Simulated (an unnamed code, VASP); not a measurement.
## Cr: VASP beside the unnamed code

POSCAR

```
Cr
1.0
   -1.4149597590      1.4149597590      1.4149597590
    1.4149597590     -1.4149597590      1.4149597590
    1.4149597590      1.4149597590     -1.4149597590
Cr
1
Direct
    0.0000000000      0.0000000000      0.0000000000
```

Contents of INCAR.step1:

```
SYSTEM = Cr
PREC     = Accurate       ! precision mode
ENCUT    = 550            ! plane-wave cutoff, eV
ISMEAR   = -1             ! smearing method
SIGMA    = 0.1            ! smearing width, eV
LREAL    = .False.        ! projectors in reciprocal space
LASPH    = .True.         ! aspherical terms in the spheres
NELM     = 120            ! most SCF steps
NBANDS   = 12             ! bands
GGA      = PE             ! functional
ALGO     = Normal         ! electronic algorithm
EDIFF    = 1E-5           ! SCF threshold, eV
LWAVE    = .True.         ! write WAVECAR
LCHARG   = .False.        ! write CHGCAR
GGA_COMPAT= .False.
```

File INCAR.step2:

```
SYSTEM = Cr
PREC     = Accurate       ! precision mode
ENCUT    = 550            ! plane-wave cutoff, eV
EDIFF    = 1E-6           ! SCF threshold, eV
ISMEAR   = -1             ! smearing method
SIGMA    = 0.1            ! smearing width, eV
LREAL    = .False.        ! projectors in reciprocal space
LASPH    = .True.         ! aspherical terms in the spheres
NELM     = 120            ! most SCF steps
ALGO     = Normal         ! electronic algorithm
ISIF     = 2              ! what is computed and relaxed
LWAVE    = .False.        ! write WAVECAR
LCHARG   = .False.        ! write CHGCAR
METAGGA  = R2SCAN         ! meta-GGA
LMIXTAU  = .True.       
NBANDS   = 12             ! bands
ISTART   = 1            
GGA_COMPAT= .False.
```

The input KPOINTS:

```
regular mesh
0
Gamma
  7 7 7
  0 0 0
```

Input for the unnamed code:

```yaml
crystal:
  lattice:
    - [-1.414959759, 1.414959759, 1.414959759]
    - [1.414959759, -1.414959759, 1.414959759]
    - [1.414959759, 1.414959759, -1.414959759]
  atoms:
    - { symbol: Cr, position: [0.0, 0.0, 0.0] }
hamiltonian:
  xc: r2scan
  pseudopotentials:
    kind: paw
    paw:
      Cr: "pseudopotentials/Cr.paw"
basis:
  ecutwfc: 500
  fft_grid_basis: typed
kpoints:
  mp_grid: { grid: [7, 7, 7], shift: [0, 0, 0] }
magnetization:
  spin_polarized: false
scf:
  occupations: { method: fermi_dirac, width: 0.1 }
  lower_state_search: "off"
output:
  stress: true
```

Alike in both runs: task single point; functional r2SCAN; k mesh 7 × 7 × 7; occupations fermi-dirac, width 0.1 eV; no spin polarisation.

|  | VASP | unnamed code |
| --- | --- | --- |
| version | VASP 6.6.1 | unnamed code |
| potentials or method | VASP PAW PBE potentials, release 64 (Cr_pv) | plane waves (500 eV) with PAW, scalar-relativistic |
| plane-wave cutoff (eV) | 550 | 500 |
| valence electrons in the cell | 12 | 14 |

```csv
,VASP,unnamed code,unnamed code less VASP
pressure (GPa),0.5,-0.2,-0.65
```

VASP's potentials were made for PBE, not for r2SCAN. VASP's potentials hold 12 valence electrons a cell and the unnamed code's 14, so a difference there can come from the potentials and not from the codes.

The k mesh is coarse, so the values compare programs but aren't converged.

Cost of the runs:

- unnamed code: 0.6 s of wall time on 2 threads of an Arm Neoverse V1, started by `dft run input.yaml --threads 2 --pin off --max-ram 5120MiB --backend cpu --events-out ev --progress --plain --runs-dir out`.

Each run was timed once on a shared host, so it is rough. A time includes anything else that the run computed. The unnamed code was a development build.
